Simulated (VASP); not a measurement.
# MgCd2Te3 (R-3m) in VASP: single point with PBE

Aim: the single point of MgCd2Te3 with PBE.

Program: VASP 6.6.1. These are calculated values, not measurements. Logs are shortened: lines on timing, memory, paths and dates and some standing lists are left out, and cuts for length are marked.

## (1) The cell of the first run

The structure is trigonal, space group R-3m (No. 166). The conventional cell has a = 7.457 Å, b = 7.457 Å, c = 11.126 Å, α = 90.00°, β = 90.00°, γ = 120.00°. Within 3.7 Å of Mg (site symmetry -3m) lie 6 Te at 2.84 Å. Cd (site symmetry 3m) has 1 Cd at 2.77 Å and 3 Te at 3.17 Å within 3.6 Å. Te (site symmetry 2/m) has 2 Mg at 2.84 Å and 2 Cd at 3.17 Å and 4 Te at 3.73 Å within 3.8 Å.

The cell was generated, and may not be a known phase.

## (2) Single point, PBE

Contents of INCAR:

```
PREC = Accurate
ENCUT = 600
EDIFF = 1E-6
ISMEAR = 0
SIGMA = 0.2
LREAL = F
LASPH = T
NELM = 120
ALGO = Normal
ISIF = 2
LWAVE = F
LCHARG = T
GGA = PE
LELF = T
LVHAR = T
NBANDS = 31
GGA_COMPAT = F
```

Contents of KPOINTS:

```
regular mesh
0
Gamma
  3 3 3
```

Contents of POSCAR:

```
MgCd2Te3
1.0
    3.7283834952      2.1525832146      3.7087573365
   -3.7283834952      2.1525832146      3.7087573365
    0.0000000000     -4.3051664292      3.7087573365
Mg Cd Te
1 2 3
Direct
    0.0000000000      0.0000000000      0.0000000000
    0.6243002700      0.6243002700      0.6243002700
    0.3756997300      0.3756997300      0.3756997300
    0.5000000000      0.0000000000      0.0000000000
    0.0000000000      0.5000000000      0.0000000000
    0.0000000000      0.0000000000      0.5000000000
```

Potentials or basis: VASP PAW PBE potentials, release 64 (Mg, Cd, Te).

Command:

```bash
> cat potpaw_PBE.64/Mg/POTCAR potpaw_PBE.64/Cd/POTCAR potpaw_PBE.64/Te/POTCAR > POTCAR
> mpirun -np 1 vasp_std > vasp.out
```

OUTCAR:

```text
PREC = Accurate
   ENCUT = 600
   EDIFF = 1E-6
   ISMEAR = 0
   LREAL = F
   LASPH = T
   NELM = 120
   ISIF = 2
   GGA = PE

 ion  position               nearest neighbor table
   1  0.000  0.000  0.000-   4 2.84   5 2.84   5 2.84   4 2.84   6 2.84   6 2.84
   2  0.624  0.624  0.624-   3 2.77   4 3.17   5 3.17   6 3.17
   3  0.376  0.376  0.376-   2 2.77   4 3.17   5 3.17   6 3.17
   4  0.500  0.000  0.000-   1 2.84   1 2.84   3 3.17   2 3.17
   5  0.000  0.500  0.000-   1 2.84   1 2.84   3 3.17   2 3.17
   6  0.000  0.000  0.500-   1 2.84   1 2.84   3 3.17   2 3.17

  LATTYP: Found a trigonal (rhomboedric) cell.
 ALAT       =     5.6823708929
 COS(alpha) =     0.1389824671

  Lattice vectors:

 A1 = (   3.7283834952,   2.1525832146,   3.7087573365)
 A2 = (  -3.7283834952,   2.1525832146,   3.7087573365)
 A3 = (   0.0000000000,  -4.3051664292,   3.7087573365)

Analysis of symmetry for initial positions (statically):
=====================================================================
 Subroutine PRICEL returns:
 Original cell was already a primitive cell.

 Routine SETGRP: Setting up the symmetry group for a
 trigonal (rhombohedral) supercell.

 Subroutine GETGRP returns: Found 12 space group operations
 (whereof 12 operations were pure point group operations)
 out of a pool of 12 trial point group operations.

The static configuration has the point symmetry D_3d.

Analysis of symmetry for dynamics (positions and initial velocities):
=====================================================================
 Subroutine PRICEL returns:
 Original cell was already a primitive cell.

 Routine SETGRP: Setting up the symmetry group for a
 trigonal (rhombohedral) supercell.

 Subroutine GETGRP returns: Found 12 space group operations
 (whereof 12 operations were pure point group operations)
 out of a pool of 12 trial point group operations.

The dynamic configuration has the point symmetry D_3d.

 Subroutine INISYM returns: Found 12 space group operations
 (whereof 12 operations are pure point group operations),
 and found     1 'primitive' translations

----------------------------------------------------------------------------------------

                                     Primitive cell

  volume of cell :     178.5913

  direct lattice vectors                    reciprocal lattice vectors
     3.728383495  2.152583215  3.708757337     0.134106376  0.077426352  0.089877364
    -3.728383495  2.152583215  3.708757337    -0.134106376  0.077426352  0.089877364
     0.000000000 -4.305166429  3.708757337     0.000000000 -0.154852705  0.089877364

  length of vectors
     5.682370893  5.682370893  5.682370893     0.179045527  0.179045527  0.179045527

  position of ions in fractional coordinates (direct lattice)
     0.000000000  0.000000000  0.000000000
     0.624300270  0.624300270  0.624300270
     0.375699730  0.375699730  0.375699730
     0.500000000  1.000000000  0.000000000
     1.000000000  0.500000000  0.000000000
     0.000000000  0.000000000  0.500000000

  ion indices of the primitive-cell ions
   primitive index   ion index
                 1           1
                 2           2
                 3           3
                 4           4
                 5           5
                 6           6

----------------------------------------------------------------------------------------

 KPOINTS: regular mesh

Automatic generation of k-mesh.
 Grid dimensions read from file:
 generate k-points for:    3    3    3

 Generating k-lattice:

  Cartesian coordinates                     Fractional coordinates (reciprocal lattice)
     0.044702125  0.025808784  0.029959121     0.333333333 -0.000000000  0.000000000
    -0.044702125  0.025808784  0.029959121    -0.000000000  0.333333333  0.000000000
     0.000000000 -0.051617568  0.029959121     0.000000000  0.000000000  0.333333333

  Length of vectors
     0.059681842  0.059681842  0.059681842

  Shift w.r.t. Gamma in fractional coordinates (k-lattice)
     0.000000000  0.000000000  0.000000000

 Subroutine IBZKPT returns following result:
 ===========================================

 Found      6 irreducible k-points:

 Following reciprocal coordinates:
            Coordinates               Weight
  0.000000  0.000000  0.000000      1.000000
  0.333333 -0.000000 -0.000000      6.000000
  0.333333  0.333333 -0.000000      6.000000
 -0.333333  0.333333  0.000000      6.000000
  0.333333  0.333333  0.333333      2.000000
 -0.333333  0.333333  0.333333      6.000000
   k-points           NKPTS =      6   k-points in BZ     NKDIM =      6   number of bands    NBANDS=     31
   number of dos      NEDOS =    301   number of ions     NIONS =      6
   total plane-waves  NPLWV = 110592
   dimension x,y,z NGX =    48 NGY =   48 NGZ =   48
   dimension x,y,z NGXF=    96 NGYF=   96 NGZF=   96
   ions per type =               1   2   3
   NGX,Y,Z   is equivalent  to a cutoff of  14.04, 14.04, 14.04 a.u.
   NGXF,Y,Z  is equivalent  to a cutoff of  28.09, 28.09, 28.09 a.u.
 SYSTEM =  unknown system
   PREC   = accura    normal or accurate (medium, high low for compatibility)
   ISTART =      0    job   : 0-new  1-cont  2-samecut
   ICHARG =      2    charge: 1-file 2-atom 10-const
   ISPIN  =      1    spin polarized calculation?
   LNONCOLLINEAR =      F non collinear calculations
   LSORBIT =      F    spin-orbit coupling
   LASPH  =      T    aspherical Exc in radial PAW
   ENCUT  =  600.0 eV  44.10 Ry    6.64 a.u.  11.35 11.35 11.35*2*pi/ulx,y,z
   NELM   =    120;   NELMIN=  2; NELMDL= -5     # of ELM steps
   EDIFF  = 0.1E-05   stopping-criterion for ELM
   LREAL  =      F    real-space projection
   EDIFFG = 0.1E-04   stopping-criterion for IOM
   NSW    =      0    number of steps for IOM
   IBRION =     -1    ionic relax: 0-MD 1-quasi-New 2-CG
   NFREE  =      0    steps in history (QN), initial steepest desc. (CG)
   ISIF   =      2    stress and relaxation
   ISYM   =      2    0-nonsym 1-usesym 2-fastsym
   POTIM  = 0.5000    time-step for ionic-motion
   TEBEG  =    0.0;   TEEND  =   0.0 temperature during run
   PSTRESS=    0.0 pullay stress
   NELECT =      44.0000    total number of electrons
   NUPDOWN=      -1.0000    fix difference up-down
   EMIN   =  10.00;   EMAX   =-10.00  energy-range for DOS
   EFERMI =   0.00;   METHOD = LEGACY
   ISMEAR =     0;   SIGMA  =   0.20  broadening in eV -4-tet -1-fermi 0-gaus
   EFERMI_NEDOS =   21; number of points for ismear=-14 and -15
   IALGO  =     38    algorithm
   IMIX   =      4    mixing-type and parameters
     AMIX     =   0.40;   BMIX     =  1.00
     AMIX_MAG =   1.60;   BMIX_MAG =  1.00
  volume/ion in A,a.u.               =      29.77       200.87
  Fermi-wavevector in a.u.,A,eV,Ry     =   1.026295  1.939417 14.330771  1.053282
  Thomas-Fermi vector in A             =   2.160181
   LORBIT       =      0    0 simple, 1 ext, 2 COOP (PROOUT), +10 PAW based schemes
   GGA     = PE    functional components
   LHFCALC =     F    Hartree Fock is set to
   AEXX    =    0.0000 exact exchange contribution
   IVDW    =     0    specifies the selected vdW correction
   LEPSILON=     F    determine dielectric tensor
   LRPA    =     F    only Hartree local field effects (RPA)
 non-spin polarized calculation
 Gauss-broadening in eV      SIGMA  =   0.20
  energy-cutoff  :      600.00
  volume of cell :      178.59
 maximum number of plane-waves:      5967
 NGX is ok and might be reduce to    48
   NGX = 23   NGY = 23   NGZ = 23

 number of electron      44.0000009 magnetization

 Free energy of the ion-electron system (eV)
  ---------------------------------------------------
  ext. energy  EPLUGINS =         0.00000000
  ---------------------------------------------------
  free energy    TOTEN  =       -13.27756778 eV

  energy without entropy =      -13.23728423  energy(sigma->0) =      -13.25742601

 E-fermi :   3.6612     XC(G=0):  -9.2154

 val. band max:        3.4829110333   @ k =  -0.3333   0.3333   0.0000
 cond. band min:       3.6788642775   @ k =   0.0000   0.0000   0.0000
 fundamental gap:      0.1959532442
 Fermi energy:         3.6612199164

 k-point     1 :       0.0000    0.0000    0.0000
  band No.  band energies     occupation
      1      -8.0894      2.00000
      2      -6.4513      2.00000
      3      -6.4513      2.00000
      4      -4.9818      2.00000
      5      -4.7710      2.00000
      6      -4.7710      2.00000
[... 23 lines left out ...]
     30       8.7713      0.00000
     31       8.7713      0.00000

 k-point     2 :       0.3333   -0.0000   -0.0000
  band No.  band energies     occupation
      1      -7.7978      2.00000
      2      -6.8729      2.00000
      3      -6.4765      2.00000
      4      -4.9977      2.00000
      5      -4.7435      2.00000
      6      -4.6365      2.00000
[... 23 lines left out ...]
     30       8.6351      0.00000
     31       9.0264      0.00000

 k-point     3 :       0.3333    0.3333   -0.0000
  band No.  band energies     occupation
      1      -7.6272      2.00000
      2      -6.8212      2.00000
      3      -6.6871      2.00000
      4      -5.0033      2.00000
      5      -4.6835      2.00000
      6      -4.6526      2.00000
[... 23 lines left out ...]
     30       9.4980      0.00000
     31       9.6764      0.00000

 k-point     4 :      -0.3333    0.3333    0.0000
  band No.  band energies     occupation
      1      -7.4543      2.00000
      2      -7.1128      2.00000
      3      -6.6193      2.00000
      4      -4.9859      2.00000
      5      -4.7122      2.00000
      6      -4.6751      2.00000
[... 23 lines left out ...]
     30       9.2399      0.00000
     31       9.9145      0.00000

 k-point     5 :       0.3333    0.3333    0.3333
  band No.  band energies     occupation
      1      -7.6229      2.00000
      2      -6.6876      2.00000
      3      -6.6876      2.00000
      4      -5.0053      2.00000
      5      -4.6678      2.00000
      6      -4.6678      2.00000
[... 23 lines left out ...]
     30       9.6837      0.00000
     31       9.9248      0.00000

 k-point     6 :      -0.3333    0.3333    0.3333
  band No.  band energies     occupation
      1      -7.3606      2.00000
      2      -7.0485      2.00000
      3      -6.6887      2.00000
      4      -4.9637      2.00000
      5      -4.7389      2.00000
      6      -4.6933      2.00000
[... 23 lines left out ...]
     30       9.2279      0.00000
     31       9.4593      0.00000

------------------------ aborting loop because EDIFF is reached ----------------------------------------

  FORCE on cell =-STRESS in cart. coord.  units (eV):
  Direction    XX          YY          ZZ          XY          YZ          ZX
  --------------------------------------------------------------------------------------
  -------------------------------------------------------------------------------------
  Total        0.1998580      0.1998580      0.0518739      0.0000000      0.0000000     -0.0000000
  in kB        1.7929652      1.7929652      0.4653714      0.0000000      0.0000000     -0.0000000
  external PRESSURE =       1.3504339 kB  Pullay stress =       0.0000000 kB

 VOLUME and BASIS-vectors are now :
 -----------------------------------------------------------------------------
  energy-cutoff  :      600.00
  volume of cell :      178.59
      direct lattice vectors                 reciprocal lattice vectors
     3.728383495  2.152583215  3.708757337     0.134106376  0.077426352  0.089877364
    -3.728383495  2.152583215  3.708757337    -0.134106376  0.077426352  0.089877364
     0.000000000 -4.305166429  3.708757337     0.000000000 -0.154852705  0.089877364

 POSITION                                       TOTAL-FORCE (eV/Angst)
 -----------------------------------------------------------------------------------
      0.00000      0.00000      0.00000        -0.000000      0.000000      0.000000
      0.00000      0.00000      6.94613        -0.000000     -0.000000      0.015847
      0.00000      0.00000      4.18014        -0.000000      0.000000     -0.015847
      1.86419      1.07629      1.85438        -0.000000      0.000000      0.000000
     -1.86419      1.07629      1.85438         0.000000      0.000000     -0.000000
      0.00000     -2.15258      1.85438        -0.000000      0.000000      0.000000
 -----------------------------------------------------------------------------------
    total drift:                                0.000000      0.000000      0.000000

  FREE ENERGIE OF THE ION-ELECTRON SYSTEM (eV)
  ---------------------------------------------------
  free  energy   TOTEN  =       -13.2775677813 eV

  energy  without entropy=      -13.2372842340  energy(sigma->0) =      -13.25742601
```

Run time: 52 s. Hardware: 1 thread of Intel Xeon (Emerald Rapids), shared host; peak memory 0.33 GiB.

What came out:

```yaml
Free_energy: -13.2776 eV
Pressure: 0.1 GPa
Largest_force: 0.016 eV/Å
Band_gap_on_the_k_mesh: zero (bands 22 and 23 overlap by 0.65 eV)
```

Forces in eV/Å, atoms in the order of the input:
```
Mg   0.000  0.000  0.000
Cd   0.000  0.000  0.016
Cd   0.000  0.000 -0.016
Te   0.000  0.000  0.000
Te   0.000  0.000  0.000
Te   0.000  0.000  0.000
```

Stress tensor (GPa, compression positive):
```
0.18 0.00 0.00
0.00 0.18 0.00
0.00 0.00 0.05
```

Caveat: the k points lie up to 0.37 Å⁻¹ apart, too coarse for converged energies and pressures of a metal; semilocal functionals underestimate gaps, and a narrow one can read as zero; spin-orbit coupling is left out, which moves the levels of the heavy elements.

The gap in the log of VASP goes by the Fermi energy; the results here count the filled bands.